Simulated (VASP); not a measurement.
# HC2Cl5 (Pnma) in VASP: single point with PBE

Aim: the single point of HC2Cl5 with PBE.

All numbers are computed with VASP 6.6.1; they aren't measurements. Logs are shortened: lines on timing, memory, paths and dates and some standing lists are left out, and cuts for length are marked.

**1. The cell of the first run**

Symmetry: Pnma, No. 62, orthorhombic system. Conventional cell: a = 11.184 Å, b = 11.789 Å, c = 6.781 Å, α = 90.00°, β = 90.00°, γ = 90.00°. H (site symmetry m) has 1 C at 1.10 Å within 1.5 Å. C (site symmetry m) has 1 C at 1.56 Å and 3 Cl at 1.78 to 1.79 Å and 1 H at 2.16 Å within 2.2 Å. Within 1.6 Å of C (site symmetry m) lie 1 H at 1.10 Å and 1 C at 1.56 Å. Cl (site symmetry 1) has 1 C at 1.79 Å within 2.4 Å. Within 2.4 Å of Cl (site symmetry m) lie 1 C at 1.78 Å. Cl (site symmetry 1) has 1 C at 1.78 Å and 1 H at 2.35 Å within 2.4 Å.

**2. Single point, PBE**

Input file INCAR:

```
PREC = Accurate
ENCUT = 520
EDIFF = 1E-7
ISMEAR = 0
SIGMA = 0.02
LREAL = Auto
LASPH = True
NELM = 60
ALGO = Normal
ISIF = 2
LWAVE = False
LCHARG = True
GGA = PE
LELF = True
LVHAR = True
NBANDS = 110
LUSENCCL = False
```

Input file KPOINTS:

```
regular mesh
0
Gamma
  2 2 4
```

Input file POSCAR:

```
HC2Cl5
1.0
   11.1835091405      0.0000000000      0.0000000000
    0.0000000000     11.7888651685      0.0000000000
    0.0000000000      0.0000000000      6.7807659305
H C Cl
4 8 20
Direct
    0.2719271806      0.2500000000      0.8357878207
    0.2280728194      0.7500000000      0.3357878207
    0.7719271806      0.2500000000      0.6642121793
    0.7280728194      0.7500000000      0.1642121793
    0.0788835158      0.2500000000      0.8406190593
    0.4211164842      0.7500000000      0.3406190593
    0.5788835158      0.2500000000      0.6593809407
    0.9211164842      0.7500000000      0.1593809407
    0.2017058396      0.2500000000      0.9484658310
    0.2982941604      0.7500000000      0.4484658310
    0.7017058396      0.2500000000      0.5515341690
    0.7982941604      0.7500000000      0.0515341690
    0.0718181300      0.3729669240      0.6866010959
    0.4281818700      0.6270330760      0.1866010959
    0.5718181300      0.1270330760      0.8133989041
    0.9281818700      0.8729669240      0.3133989041
    0.9281818700      0.6270330760      0.3133989041
    0.5718181300      0.3729669240      0.8133989041
    0.4281818700      0.8729669240      0.1866010959
    0.0718181300      0.1270330760      0.6866010959
    0.9571220652      0.2500000000      0.0089436058
    0.5428779348      0.7500000000      0.5089436058
    0.4571220652      0.2500000000      0.4910563942
    0.0428779348      0.7500000000      0.9910563942
    0.2208672959      0.1261159765      0.0946895602
    0.2791327041      0.8738840235      0.5946895602
    0.7208672959      0.3738840235      0.4053104398
    0.7791327041      0.6261159765      0.9053104398
    0.7791327041      0.8738840235      0.9053104398
    0.7208672959      0.1261159765      0.4053104398
    0.2791327041      0.6261159765      0.5946895602
    0.2208672959      0.3738840235      0.0946895602
```

Potentials or basis: VASP PAW PBE potentials, release 64 (H, C, Cl).

Run with:

```sh
$ cat potpaw_PBE.64/H/POTCAR potpaw_PBE.64/C/POTCAR potpaw_PBE.64/Cl/POTCAR > POTCAR
$ mpirun -np 1 vasp_std > vasp.out
```

OUTCAR:

```text
PREC = Accurate
   ENCUT = 520
   EDIFF = 1E-7
   ISMEAR = 0
   LREAL = Auto
   LASPH = True
   NELM = 60
   ISIF = 2
   GGA = PE

 ion  position               nearest neighbor table
   1  0.272  0.250  0.836-   9 1.10
   2  0.228  0.750  0.336-  10 1.10
   3  0.772  0.250  0.664-  11 1.10
   4  0.728  0.750  0.164-  12 1.10
   5  0.079  0.250  0.841-   9 1.56  21 1.78  13 1.79  20 1.79
   6  0.421  0.750  0.341-  10 1.56  22 1.78  19 1.79  14 1.79
   7  0.579  0.250  0.659-  11 1.56  23 1.78  18 1.79  15 1.79
   8  0.921  0.750  0.159-  12 1.56  24 1.78  17 1.79  16 1.79
   9  0.202  0.250  0.948-   1 1.10   5 1.56  25 1.78  32 1.78
  10  0.298  0.750  0.448-   2 1.10   6 1.56  26 1.78  31 1.78
  11  0.702  0.250  0.552-   3 1.10   7 1.56  27 1.78  30 1.78
  12  0.798  0.750  0.052-   4 1.10   8 1.56  28 1.78  29 1.78
  13  0.072  0.373  0.687-   5 1.79
  14  0.428  0.627  0.187-   6 1.79
  15  0.572  0.127  0.813-   7 1.79
  16  0.928  0.873  0.313-   8 1.79
  17  0.928  0.627  0.313-   8 1.79
  18  0.572  0.373  0.813-   7 1.79
[... 12 lines left out ...]
  31  0.279  0.626  0.595-  10 1.78
  32  0.221  0.374  0.095-   9 1.78

  LATTYP: Found a simple orthorhombic cell.
 ALAT       =     6.7807659305
 B/A-ratio  =     1.6492988042
 C/A-ratio  =     1.7385742686

  Lattice vectors:

 A1 = (   0.0000000000,   0.0000000000,   6.7807659305)
 A2 = (  11.1835091405,   0.0000000000,   0.0000000000)
 A3 = (   0.0000000000,  11.7888651685,   0.0000000000)

Analysis of symmetry for initial positions (statically):
=====================================================================
 Subroutine PRICEL returns:
 Original cell was already a primitive cell.

 Routine SETGRP: Setting up the symmetry group for a
 simple orthorhombic supercell.

 Subroutine GETGRP returns: Found  8 space group operations
 (whereof  2 operations were pure point group operations)
 out of a pool of  8 trial point group operations.

The static configuration has the point symmetry S_2 .
 The point group associated with its full space group is D_2h.

Analysis of symmetry for dynamics (positions and initial velocities):
=====================================================================
 Subroutine PRICEL returns:
 Original cell was already a primitive cell.

 Routine SETGRP: Setting up the symmetry group for a
 simple orthorhombic supercell.

 Subroutine GETGRP returns: Found  8 space group operations
 (whereof  2 operations were pure point group operations)
 out of a pool of  8 trial point group operations.

The dynamic configuration has the point symmetry S_2 .
 The point group associated with its full space group is D_2h.

 Subroutine INISYM returns: Found  8 space group operations
 (whereof  2 operations are pure point group operations),
 and found     1 'primitive' translations

----------------------------------------------------------------------------------------

                                     Primitive cell

  volume of cell :     893.9822

  direct lattice vectors                    reciprocal lattice vectors
    11.183509141  0.000000000  0.000000000     0.089417372  0.000000000  0.000000000
     0.000000000 11.788865168  0.000000000     0.000000000  0.084825807  0.000000000
     0.000000000  0.000000000  6.780765931     0.000000000  0.000000000  0.147475965

  length of vectors
    11.183509141 11.788865168  6.780765931     0.089417372  0.084825807  0.147475965

  position of ions in fractional coordinates (direct lattice)
     0.271927181  0.250000000  0.835787821
     0.228072819  0.750000000  0.335787821
     0.771927181  0.250000000  0.664212179
     0.728072819  0.750000000  0.164212179
     0.078883516  0.250000000  0.840619059
     0.421116484  0.750000000  0.340619059
[... 24 lines left out ...]
     0.279132704  0.626115977  0.594689560
     0.220867296  0.373884023  0.094689560

  ion indices of the primitive-cell ions
   primitive index   ion index
                 1           1
                 2           2
                 3           3
                 4           4
                 5           5
                 6           6
[... 24 lines left out ...]
                31          31
                32          32

----------------------------------------------------------------------------------------

 KPOINTS: regular mesh

Automatic generation of k-mesh.
 Grid dimensions read from file:
 generate k-points for:    2    2    4

 Generating k-lattice:

  Cartesian coordinates                     Fractional coordinates (reciprocal lattice)
     0.044708686  0.000000000  0.000000000     0.500000000  0.000000000  0.000000000
     0.000000000  0.042412903  0.000000000     0.000000000  0.500000000  0.000000000
     0.000000000  0.000000000  0.036868991     0.000000000  0.000000000  0.250000000

  Length of vectors
     0.044708686  0.042412903  0.036868991

  Shift w.r.t. Gamma in fractional coordinates (k-lattice)
     0.000000000  0.000000000  0.000000000

 Subroutine IBZKPT returns following result:
 ===========================================

 Found     12 irreducible k-points:

 Following reciprocal coordinates:
            Coordinates               Weight
  0.000000  0.000000  0.000000      1.000000
  0.500000  0.000000  0.000000      1.000000
  0.000000  0.500000  0.000000      1.000000
  0.500000  0.500000  0.000000      1.000000
  0.000000  0.000000  0.250000      2.000000
  0.500000  0.000000  0.250000      2.000000
  0.000000  0.500000  0.250000      2.000000
  0.500000  0.500000  0.250000      2.000000
  0.000000  0.000000  0.500000      1.000000
  0.500000  0.000000  0.500000      1.000000
  0.000000  0.500000  0.500000      1.000000
  0.500000  0.500000  0.500000      1.000000
   k-points           NKPTS =     12   k-points in BZ     NKDIM =     12   number of bands    NBANDS=    110
   number of dos      NEDOS =    301   number of ions     NIONS =     32
   total plane-waves  NPLWV = 378000
   dimension x,y,z NGX =    84 NGY =   90 NGZ =   50
   dimension x,y,z NGXF=   168 NGYF=  180 NGZF=  100
   ions per type =               4   8  20
   NGX,Y,Z   is equivalent  to a cutoff of  12.49, 12.69, 12.26 a.u.
   NGXF,Y,Z  is equivalent  to a cutoff of  24.97, 25.38, 24.52 a.u.
 SYSTEM =  unknown system
   PREC   = accura    normal or accurate (medium, high low for compatibility)
   ISTART =      0    job   : 0-new  1-cont  2-samecut
   ICHARG =      2    charge: 1-file 2-atom 10-const
   ISPIN  =      1    spin polarized calculation?
   LNONCOLLINEAR =      F non collinear calculations
   LSORBIT =      F    spin-orbit coupling
   LASPH  =      T    aspherical Exc in radial PAW
   ENCUT  =  520.0 eV  38.22 Ry    6.18 a.u.  20.79 21.92 12.61*2*pi/ulx,y,z
   NELM   =     60;   NELMIN=  2; NELMDL= -5     # of ELM steps
   EDIFF  = 0.1E-06   stopping-criterion for ELM
   LREAL  =      T    real-space projection
   EDIFFG = 0.1E-05   stopping-criterion for IOM
   NSW    =      0    number of steps for IOM
   IBRION =     -1    ionic relax: 0-MD 1-quasi-New 2-CG
   NFREE  =      0    steps in history (QN), initial steepest desc. (CG)
   ISIF   =      2    stress and relaxation
   ISYM   =      2    0-nonsym 1-usesym 2-fastsym
   POTIM  = 0.5000    time-step for ionic-motion
   TEBEG  =    0.0;   TEEND  =   0.0 temperature during run
   PSTRESS=    0.0 pullay stress
   NELECT =     176.0000    total number of electrons
   NUPDOWN=      -1.0000    fix difference up-down
   EMIN   =  10.00;   EMAX   =-10.00  energy-range for DOS
   EFERMI =   0.00;   METHOD = LEGACY
   ISMEAR =     0;   SIGMA  =   0.02  broadening in eV -4-tet -1-fermi 0-gaus
   EFERMI_NEDOS =   21; number of points for ismear=-14 and -15
   IALGO  =     38    algorithm
   IMIX   =      4    mixing-type and parameters
     AMIX     =   0.40;   BMIX     =  1.00
     AMIX_MAG =   1.60;   BMIX_MAG =  1.00
  volume/ion in A,a.u.               =      27.94       188.53
  Fermi-wavevector in a.u.,A,eV,Ry     =   0.952364  1.799706 12.340435  0.906996
  Thomas-Fermi vector in A             =   2.080920
   LORBIT       =      0    0 simple, 1 ext, 2 COOP (PROOUT), +10 PAW based schemes
   GGA     = PE    functional components
   LHFCALC =     F    Hartree Fock is set to
   AEXX    =    0.0000 exact exchange contribution
   IVDW    =     0    specifies the selected vdW correction
   LEPSILON=     F    determine dielectric tensor
   LRPA    =     F    only Hartree local field effects (RPA)
 non-spin polarized calculation
 Gauss-broadening in eV      SIGMA  =   0.02
  energy-cutoff  :      520.00
  volume of cell :      893.98
 maximum number of plane-waves:     24111
 NGX is ok and might be reduce to    84

 number of electron     175.9999964 magnetization

 Free energy of the ion-electron system (eV)
  ---------------------------------------------------
  ext. energy  EPLUGINS =         0.00000000
  ---------------------------------------------------
  free energy    TOTEN  =      -129.86940054 eV

  energy without entropy =     -129.86940054  energy(sigma->0) =     -129.86940054

 E-fermi :  -2.2015     XC(G=0):  -6.6250

 val. band max:       -2.3209658056   @ k =   0.0000   0.0000   0.0000
 cond. band min:       2.4109532200   @ k =   0.0000   0.0000   0.0000
 fundamental gap:      4.7319190256
 Fermi energy:        -2.2015325588

 k-point     1 :       0.0000    0.0000    0.0000
  band No.  band energies     occupation
      1     -19.4916      2.00000
      2     -19.4823      2.00000
      3     -19.4712      2.00000
      4     -19.4685      2.00000
      5     -17.7965      2.00000
      6     -17.7899      2.00000
[... 92 lines left out ...]
     99       3.2547      0.00000
    100       3.3091      0.00000

 k-point     2 :       0.5000    0.0000    0.0000
  band No.  band energies     occupation
      1     -19.4819      2.00000
      2     -19.4819      2.00000
      3     -19.4750      2.00000
      4     -19.4750      2.00000
      5     -17.7846      2.00000
      6     -17.7846      2.00000
[... 1019 lines left out ...]
     99       3.2197      0.00000
    100       3.2197      0.00000

 k-point    12 :       0.5000    0.5000    0.5000
  band No.  band energies     occupation
      1     -19.4757      2.00000
      2     -19.4757      2.00000
      3     -19.4757      2.00000
      4     -19.4757      2.00000
      5     -17.7853      2.00000
      6     -17.7853      2.00000
[... 92 lines left out ...]
     99       3.2206      0.00000
    100       3.2206      0.00000
 [bands above 100 left out]

------------------------ aborting loop because EDIFF is reached ----------------------------------------

  FORCE on cell =-STRESS in cart. coord.  units (eV):
  Direction    XX          YY          ZZ          XY          YZ          ZX
  --------------------------------------------------------------------------------------
  -------------------------------------------------------------------------------------
  Total       -0.7114140     -2.1130790     -1.4569861      0.0000000      0.0000000      0.0000000
  in kB       -1.2749822     -3.7870189     -2.6111820      0.0000000      0.0000000      0.0000000
  external PRESSURE =      -2.5577277 kB  Pullay stress =       0.0000000 kB

 VOLUME and BASIS-vectors are now :
 -----------------------------------------------------------------------------
  energy-cutoff  :      520.00
  volume of cell :      893.98
      direct lattice vectors                 reciprocal lattice vectors
    11.183509141  0.000000000  0.000000000     0.089417372  0.000000000  0.000000000
     0.000000000 11.788865168  0.000000000     0.000000000  0.084825807  0.000000000
     0.000000000  0.000000000  6.780765931     0.000000000  0.000000000  0.147475965

 POSITION                                       TOTAL-FORCE (eV/Angst)
 -----------------------------------------------------------------------------------
      3.04110      2.94722      5.66728         0.010598      0.000000     -0.009176
      2.55065      8.84165      2.27690        -0.010598      0.000000     -0.009176
      8.63285      2.94722      4.50387         0.010598      0.000000      0.009176
      8.14241      8.84165      1.11348        -0.010598      0.000000      0.009176
      0.88219      2.94722      5.70004        -0.101370      0.000000     -0.050725
      4.70956      8.84165      2.30966         0.101370      0.000000     -0.050725
[... 24 lines left out ...]
      3.12168      7.38120      4.03245         0.014174      0.084763     -0.056759
      2.47007      4.40767      0.64207        -0.014174     -0.084763     -0.056759
 -----------------------------------------------------------------------------------
    total drift:                               -0.000000      0.000000     -0.000000

  FREE ENERGIE OF THE ION-ELECTRON SYSTEM (eV)
  ---------------------------------------------------
  free  energy   TOTEN  =      -129.8694005429 eV

  energy  without entropy=     -129.8694005429  energy(sigma->0) =     -129.86940054
```

Run time: 3.2 min. Hardware: 1 × NVIDIA H100 80GB with 1 thread of AMD EPYC 7R13 (Zen 3), shared host; peak memory 2.1 GiB.

What came out:

* Free energy: -129.8694 eV
* Pressure: -0.3 GPa
* Largest force: 0.133 eV/Å
* Band gap on the k mesh: 4.73 eV

Forces in eV/Å, atoms in the order of the input:
```
H    0.011  0.000 -0.009
H   -0.011  0.000 -0.009
H    0.011  0.000  0.009
H   -0.011  0.000  0.009
C   -0.101  0.000 -0.051
C    0.101  0.000 -0.051
C   -0.101  0.000  0.051
C    0.101  0.000  0.051
C    0.021  0.000  0.131
C   -0.021  0.000  0.131
C    0.021  0.000 -0.131
C   -0.021  0.000 -0.131
Cl   0.004 -0.083  0.060
Cl  -0.004  0.083  0.060
Cl   0.004  0.083 -0.060
Cl  -0.004 -0.083 -0.060
Cl  -0.004  0.083 -0.060
Cl   0.004 -0.083 -0.060
Cl  -0.004 -0.083  0.060
Cl   0.004  0.083  0.060
Cl   0.083  0.000 -0.070
Cl  -0.083  0.000 -0.070
Cl   0.083  0.000  0.070
Cl  -0.083  0.000  0.070
Cl  -0.014  0.085 -0.057
Cl   0.014 -0.085 -0.057
Cl  -0.014 -0.085  0.057
Cl   0.014  0.085  0.057
Cl   0.014 -0.085  0.057
Cl  -0.014  0.085  0.057
Cl   0.014  0.085 -0.057
Cl  -0.014 -0.085 -0.057
```

Stress tensor (GPa, compression positive):
```
-0.13  0.00  0.00
 0.00 -0.38  0.00
 0.00  0.00 -0.26
```

Caveat: this functional lacks dispersion, which holds the molecules together, so the pressure and a relaxed volume are unreliable; this functional lacks dispersion, which binds layers or chains, so the pressure and a relaxed spacing across them are unreliable.
